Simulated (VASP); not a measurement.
# Mg12O13 in VASP: single point with PBE

Aim: the single point of Mg12O13 with PBE.

Program: VASP 6.6.1. These are calculated values, not measurements. Logs are shortened: lines on timing, memory, paths and dates and some standing lists are left out, and cuts for length are marked.

## Step 1: The cell of the first run

The cell holds a slab with vacuum, 25 atoms: a = 6.287 Å, b = 6.287 Å, c = 17.416 Å, α = 90.00°, β = 90.00°, γ = 60.00°.

## Step 2: Single point, PBE, collinear spin

Contents of INCAR:

```
PREC = Accurate
ENCUT = 640
EDIFF = 1E-6
ISMEAR = -1
SIGMA = 0.05
LREAL = False
LASPH = True
NELM = 300
ALGO = Normal
ISIF = 2
LWAVE = False
LCHARG = False
ISPIN = 2
MAGMOM = 0 0 0 0 0 0 0 0 0 0 0 0 0 0 0 0 0 0 0 0 0 0 0 0 1
LORBIT = 11
GGA = PE
NBANDS = 73
GGA_COMPAT = False
NELMDL = -8
AMIX = 0.1
BMIX = 1E-4
AMIX_MAG = 0.4
BMIX_MAG = 1E-4
```

Contents of KPOINTS:

```
Automatic mesh
0
Gamma
  2 2 1
```

Contents of POSCAR:

```
Mg12O13
1.0
    6.2866040000      0.0000000000      0.0000000000
    3.1433020000      5.4443580000      0.0000000000
    0.0000000000      0.0000000000     17.4162380000
Mg O
12 13
Direct
    0.0000000000      0.0000000000      0.0574177000
    0.0000000000      0.5000000000      0.0574177000
    0.5000000000      0.0000000000      0.0574177000
    0.5000000000      0.5000000000      0.0574177000
    0.6664693119      0.6667520619      0.2048825196
    0.6584421508      0.1707814570      0.2088649484
    0.1702642399      0.6589088452      0.2088444931
    0.1702649241      0.1708243102      0.2088467605
    0.3327952760      0.3335739198      0.3878788306
    0.3113575761      0.8443229635      0.3409289529
    0.8438599936      0.3116407566      0.3411220374
    0.8438175731      0.8444822893      0.3410962917
    0.3333333000      0.8333333000      0.1310988000
    0.3333333000      0.3333333000      0.1310988000
    0.8333333000      0.8333333000      0.1310988000
    0.8333333000      0.3333333000      0.1310988000
    0.9829950110      0.5084944721      0.2685114205
    0.9996589103      0.0001676198      0.2625025392
    0.5080010213      0.5085460094      0.2684279658
    0.5080074747     -0.0165644794      0.2684189068
    0.6810164990      0.1594648128      0.3953487433
    0.6664795960      0.6667033509      0.4240242540
    0.1589431788      0.1591668051      0.3953441080
    0.1589118730      0.6818682499      0.3953350975
    0.6585201845      0.6707106941      0.4952519682
```

Potentials or basis: VASP PAW PBE potentials, release 64 (Mg, O).

Launch:

```console
$ cat potpaw_PBE.64/Mg/POTCAR potpaw_PBE.64/O/POTCAR > POTCAR
$ mpirun -np 4 vasp_std > vasp.out
```

OUTCAR:

```text
PREC = Accurate
   ENCUT = 640
   EDIFF = 1E-6
   ISMEAR = -1
   LREAL = False
   LASPH = True
   NELM = 300
   ISIF = 2
   ISPIN = 2
   LORBIT = 11
   GGA = PE
   NELMDL = -8
   AMIX = 0.1
   AMIX_MAG = 0.4

 ion  position               nearest neighbor table
   1  0.000  0.000  0.057-  16 2.22  13 2.22  15 2.22   2 3.14   2 3.14   4 3.14   4 3.14   3 3.14
                             3 3.14   7 3.23   8 3.23   6 3.23
   2  0.000  0.500  0.057-  15 2.22  14 2.22  16 2.22   1 3.14   1 3.14   3 3.14   3 3.14   4 3.14
                             4 3.14   5 3.15   7 3.19   8 3.19
   3  0.500  0.000  0.057-  14 2.22  15 2.22  13 2.22   4 3.14   2 3.14   4 3.14   2 3.14   1 3.14
                             1 3.14   5 3.14   6 3.19   8 3.19
   4  0.500  0.500  0.057-  13 2.22  16 2.22  14 2.22   3 3.14   1 3.14   3 3.14   1 3.14   2 3.14
                             2 3.14   5 3.14   6 3.19   7 3.19
   5  0.666  0.667  0.205-  20 2.05  19 2.05  17 2.05  13 2.22  16 2.22  15 2.22  10 3.06  12 3.06
                            11 3.06   8 3.14   7 3.14   6 3.14   4 3.14   6 3.14   3 3.14   7 3.15
   6  0.658  0.171  0.209-  18 2.08  19 2.11  20 2.11  14 2.23  16 2.28  15 2.28  12 2.91  11 2.91
                             7 3.07   8 3.07   5 3.14   5 3.14   4 3.19   3 3.19   8 3.22   7 3.22
   7  0.170  0.659  0.209-  18 2.08  19 2.11  17 2.12  14 2.23  15 2.28  13 2.28  10 2.91  12 2.91
                             8 3.07   6 3.07   5 3.14   5 3.15   2 3.19   4 3.19   6 3.22   8 3.22
   8  0.170  0.171  0.209-  18 2.08  20 2.11  17 2.11  14 2.23  16 2.28  13 2.28  10 2.91  11 2.91
                             7 3.07   6 3.07   5 3.14   5 3.15   2 3.19   3 3.19   6 3.22   7 3.22
   9  0.333  0.334  0.388-  21 1.90  23 1.90  24 1.90  11 3.25  12 3.25  12 3.25  10 3.25  11 3.25
                            10 3.25   8 3.59   7 3.59   6 3.59
  10  0.311  0.844  0.341-  23 1.96  24 1.96  18 2.18  19 2.23  20 2.23  22 2.42   8 2.91   7 2.91
                            11 2.94  12 2.94   5 3.06   9 3.25   9 3.25  12 3.35  11 3.35
  11  0.844  0.312  0.341-  21 1.96  23 1.96  18 2.18  17 2.23  19 2.23  22 2.41   6 2.91   8 2.91
                            12 2.94  10 2.94   5 3.06   9 3.25   9 3.25  10 3.35  12 3.35
  12  0.844  0.844  0.341-  21 1.96  24 1.96  18 2.18  17 2.23  20 2.23  22 2.41   6 2.91   7 2.91
                            11 2.94  10 2.94   5 3.06   9 3.25   9 3.25  10 3.35  11 3.35
  13  0.333  0.833  0.131-   4 2.22   1 2.22   3 2.22   5 2.22   7 2.28   8 2.28
  14  0.333  0.333  0.131-   3 2.22   2 2.22   4 2.22   6 2.23   7 2.23   8 2.23
  15  0.833  0.833  0.131-   2 2.22   3 2.22   1 2.22   5 2.22   7 2.28   6 2.28
  16  0.833  0.333  0.131-   1 2.22   4 2.22   2 2.22   5 2.22   8 2.28   6 2.28
  17  0.983  0.508  0.269-   5 2.05   8 2.11   7 2.12  12 2.23  11 2.23
  18  1.000  0.000  0.263-   6 2.08   7 2.08   8 2.08  10 2.18  12 2.18  11 2.18
  19  0.508  0.509  0.268-   5 2.05   6 2.11   7 2.11  10 2.23  11 2.23
  20  0.508  0.983  0.268-   5 2.05   8 2.11   6 2.11  10 2.23  12 2.23
  21  0.681  0.159  0.395-   9 1.90  11 1.96  12 1.96
  22  0.666  0.667  0.424-  25 1.24  11 2.41  12 2.41  10 2.42
  23  0.159  0.159  0.395-   9 1.90  11 1.96  10 1.96
  24  0.159  0.682  0.395-   9 1.90  12 1.96  10 1.96
  25  0.659  0.671  0.495-  22 1.24

  LATTYP: Found a hexagonal cell.
 ALAT       =     6.2866033353
 C/A-ratio  =     2.7703732956

  Lattice vectors:

 A1 = (  -3.1433020000,  -5.4443580000,   0.0000000000)
 A2 = (   6.2866040000,   0.0000000000,   0.0000000000)
 A3 = (   0.0000000000,   0.0000000000,  17.4162380000)

Analysis of symmetry for initial positions (statically):
=====================================================================
 Subroutine PRICEL returns:
 Original cell was already a primitive cell.

 Routine SETGRP: Setting up the symmetry group for a
 hexagonal supercell.

 Subroutine GETGRP returns: Found  1 space group operations
 (whereof  1 operations were pure point group operations)
 out of a pool of 24 trial point group operations.

The static configuration has the point symmetry C_1 .

Analysis of symmetry for dynamics (positions and initial velocities):
=====================================================================
 Subroutine PRICEL returns:
 Original cell was already a primitive cell.

 Routine SETGRP: Setting up the symmetry group for a
 hexagonal supercell.

 Subroutine GETGRP returns: Found  1 space group operations
 (whereof  1 operations were pure point group operations)
 out of a pool of 24 trial point group operations.

The dynamic configuration has the point symmetry C_1 .

Analysis of structural, dynamic, and magnetic symmetry:
=====================================================================
 Subroutine PRICEL returns:
 Original cell was already a primitive cell.

 Routine SETGRP: Setting up the symmetry group for a
 hexagonal supercell.

 Subroutine GETGRP returns: Found  1 space group operations
 (whereof  1 operations were pure point group operations)
 out of a pool of 24 trial point group operations.

The overall configuration has the point symmetry C_1 .

 Subroutine INISYM returns: Found  1 space group operations
 (whereof  1 operations are pure point group operations),
 and found     1 'primitive' translations

[... 103 lines left out ...]
   total plane-waves  NPLWV = 419904
   dimension x,y,z NGX =    54 NGY =   54 NGZ =  144
   dimension x,y,z NGXF=   108 NGYF=  108 NGZF=  288
   ions per type =              12  13
   NGX,Y,Z   is equivalent  to a cutoff of  14.28, 14.28, 13.75 a.u.
   NGXF,Y,Z  is equivalent  to a cutoff of  28.56, 28.56, 27.49 a.u.
 SYSTEM =  unknown system
   PREC   = accura    normal or accurate (medium, high low for compatibility)
   ISTART =      0    job   : 0-new  1-cont  2-samecut
   ICHARG =      2    charge: 1-file 2-atom 10-const
   ISPIN  =      2    spin polarized calculation?
   LNONCOLLINEAR =      F non collinear calculations
   LSORBIT =      F    spin-orbit coupling
   LASPH  =      T    aspherical Exc in radial PAW
   ENCUT  =  640.0 eV  47.04 Ry    6.86 a.u.  12.97 12.97 35.93*2*pi/ulx,y,z
   NELM   =    300;   NELMIN=  2; NELMDL= -8     # of ELM steps
   EDIFF  = 0.1E-05   stopping-criterion for ELM
   LREAL  =      F    real-space projection
   EDIFFG = 0.1E-04   stopping-criterion for IOM
   NSW    =      0    number of steps for IOM
   IBRION =     -1    ionic relax: 0-MD 1-quasi-New 2-CG
   NFREE  =      0    steps in history (QN), initial steepest desc. (CG)
   ISIF   =      2    stress and relaxation
   ISYM   =      2    0-nonsym 1-usesym 2-fastsym
   POTIM  = 0.5000    time-step for ionic-motion
   TEBEG  =    0.0;   TEEND  =   0.0 temperature during run
   PSTRESS=    0.0 pullay stress
   NELECT =     102.0000    total number of electrons
   NUPDOWN=      -1.0000    fix difference up-down
   EMIN   =  10.00;   EMAX   =-10.00  energy-range for DOS
   EFERMI =   0.00;   METHOD = LEGACY
   ISMEAR =    -1;   SIGMA  =   0.05  broadening in eV -4-tet -1-fermi 0-gaus
   EFERMI_NEDOS =   21; number of points for ismear=-14 and -15
   IALGO  =     38    algorithm
   IMIX   =      4    mixing-type and parameters
     AMIX     =   0.10;   BMIX     =  0.00
     AMIX_MAG =   0.40;   BMIX_MAG =  0.00
  volume/ion in A,a.u.               =      23.84       160.91
  Fermi-wavevector in a.u.,A,eV,Ry     =   0.908872  1.717518 11.239059  0.826048
  Thomas-Fermi vector in A             =   2.032849
   LORBIT       =     11    0 simple, 1 ext, 2 COOP (PROOUT), +10 PAW based schemes
   GGA     = PE    functional components
   LHFCALC =     F    Hartree Fock is set to
   AEXX    =    0.0000 exact exchange contribution
   IVDW    =     0    specifies the selected vdW correction
   LEPSILON=     F    determine dielectric tensor
   LRPA    =     F    only Hartree local field effects (RPA)
 spin polarized calculation
  energy-cutoff  :      640.00
  volume of cell :      596.10
 maximum number of plane-waves:     21922
 NGX is ok and might be reduce to    54

 number of electron     102.0000017 magnetization      -0.0008370

 number of electron     102.0000017 magnetization       0.0047882

 Free energy of the ion-electron system (eV)
  ---------------------------------------------------
  ext. energy  EPLUGINS =         0.00000000
  ---------------------------------------------------
  free energy    TOTEN  =      -128.51807237 eV

  energy without entropy =     -128.27709212  energy(sigma->0) =     -128.39758225

 E-fermi :  -1.6821     XC(G=0):  -5.7893

 val. band max:       -1.7189449990   @ k =   0.5000   0.5000   0.0000
 cond. band min:      -1.6196607007   @ k =   0.5000   0.0000   0.0000
 fundamental gap:      0.0992842983
 Fermi energy:        -1.6821013504

 spin component 1

 k-point     1 :       0.0000    0.0000    0.0000
  band No.  band energies     occupation
      1     -27.3377      1.00000
      2     -19.5016      1.00000
      3     -18.9313      1.00000
      4     -18.7792      1.00000
      5     -18.7787      1.00000
      6     -18.4704      1.00000
[... 253 lines left out ...]
     62       4.5176      0.00000
     63       4.6162      0.00000
 Fermi energy:        -1.6821013504

 spin component 2

 k-point     1 :       0.0000    0.0000    0.0000
  band No.  band energies     occupation
      1     -27.3377      1.00000
      2     -19.5012      1.00000
      3     -18.9310      1.00000
      4     -18.7785      1.00000
      5     -18.7780      1.00000
      6     -18.4701      1.00000
[... 253 lines left out ...]
     62       4.5190      0.00000
     63       4.6166      0.00000
 [bands above 63 left out]

------------------------ aborting loop because EDIFF is reached ----------------------------------------

  FORCE on cell =-STRESS in cart. coord.  units (eV):
  Direction    XX          YY          ZZ          XY          YZ          ZX
  --------------------------------------------------------------------------------------
  -------------------------------------------------------------------------------------
  Total       -9.4393701     -9.4088254     -8.0120666      0.0282922     -0.0005928      0.0051308
  in kB      -25.3709346    -25.2888371    -21.5346590      0.0760432     -0.0015933      0.0137903
  external PRESSURE =     -24.0648103 kB  Pullay stress =       0.0000000 kB

 VOLUME and BASIS-vectors are now :
 -----------------------------------------------------------------------------
  energy-cutoff  :      640.00
  volume of cell :      596.10
      direct lattice vectors                 reciprocal lattice vectors
     6.286604000  0.000000000  0.000000000     0.159068394 -0.091838193  0.000000000
     3.143302000  5.444358000  0.000000000     0.000000000  0.183676386  0.000000000
     0.000000000  0.000000000 17.416238000     0.000000000  0.000000000  0.057417681

 POSITION                                       TOTAL-FORCE (eV/Angst)
 -----------------------------------------------------------------------------------
      0.00000      0.00000      1.00000        -0.000529      0.000296      1.826980
      1.57165      2.72218      1.00000        -0.003607      0.002090      1.641031
      3.14330      0.00000      1.00000        -0.000167     -0.003538      1.643057
      4.71495      2.72218      1.00000         0.002938      0.001909      1.642889
      6.28563      3.63004      3.56828        -0.000474      0.000284      0.082443
      4.67618      0.92980      3.63764        -0.002575      0.001563      0.126946
[... 17 lines left out ...]
      3.14233      3.71233      6.88525        -0.003172     -0.021570     -0.076167
      6.24810      3.65159      8.62543        -0.023672      0.013890      1.449467
 -----------------------------------------------------------------------------------
    total drift:                               -0.000011      0.000011     -0.002369

  FREE ENERGIE OF THE ION-ELECTRON SYSTEM (eV)
  ---------------------------------------------------
  free  energy   TOTEN  =      -128.5180723747 eV

  energy  without entropy=     -128.2770921213  energy(sigma->0) =     -128.39758225

 total charge

# of ion       s       p       d       tot
------------------------------------------
    1        0.170   0.115   0.029   0.314
    2        0.171   0.116   0.029   0.316
    3        0.171   0.116   0.029   0.316
    4        0.171   0.116   0.029   0.316
    5        0.148   0.168   0.072   0.389
    6        0.136   0.149   0.061   0.347
[... 17 lines left out ...]
   24        1.561   3.439   0.000   5.000
   25        1.610   3.267   0.000   4.877
--------------------------------------------------
tot         22.112  46.480   0.667  69.258

 magnetization (x)

# of ion       s       p       d       tot
------------------------------------------
    1        0.000   0.000   0.000   0.000
    2        0.000   0.000   0.000   0.000
    3        0.000   0.000   0.000   0.000
    4        0.000   0.000   0.000   0.000
    5       -0.000  -0.000   0.000  -0.000
    6       -0.000  -0.000   0.000  -0.000
[... 17 lines left out ...]
   24       -0.000  -0.000   0.000  -0.000
   25       -0.000   0.000   0.000   0.000
--------------------------------------------------
tot          0.000   0.002   0.000   0.002
```

Run time: 17 min. Hardware: 4 MPI ranks of Intel Xeon 6975P-C (Granite Rapids), shared host; peak memory 0.46 GiB.

Results:

```yaml
Free_energy: -128.5181 eV
Largest_force: 1.860 eV/Å
Band_gap_on_the_k_mesh: zero (filled and empty bands overlap)
Net_moment: 0.00 μB per cell
Valence_electrons_inside_the_program's_atomic_spheres: Mg 0.31, 0.32, 0.39, 0.35, 0.43 (each value once); O 4.99, 5.00, 5.03, 5.08, 4.96, 4.88 (each value once)
```

Forces in eV/Å, atoms in the order of the input:
```
Mg  -0.001  0.000  1.827
Mg  -0.004  0.002  1.641
Mg   0.000 -0.004  1.643
Mg   0.003  0.002  1.643
Mg   0.000  0.000  0.082
Mg  -0.003  0.002  0.127
Mg   0.001 -0.004  0.128
Mg   0.004  0.001  0.128
Mg   0.000  0.002  0.108
Mg   0.075 -0.045  0.200
Mg   0.003  0.089  0.198
Mg  -0.074 -0.048  0.200
O    0.076 -0.044 -1.858
O   -0.004  0.002 -1.240
O   -0.080 -0.047 -1.855
O    0.000  0.093 -1.855
O   -0.020  0.012 -0.189
O    0.001  0.000 -0.161
O    0.018  0.010 -0.186
O    0.001 -0.021 -0.185
O   -0.016  0.009 -0.076
O    0.029 -0.017 -1.618
O    0.017  0.013 -0.075
O   -0.003 -0.022 -0.076
O   -0.024  0.014  1.449
```

Caveat: the k points lie up to 0.58 Å⁻¹ apart; the standard files for N, O and F lose accuracy on very short bonds; there is no dipole correction, which matters where the two faces differ.

The gap in the log of VASP goes by the Fermi energy; the results here count the filled bands.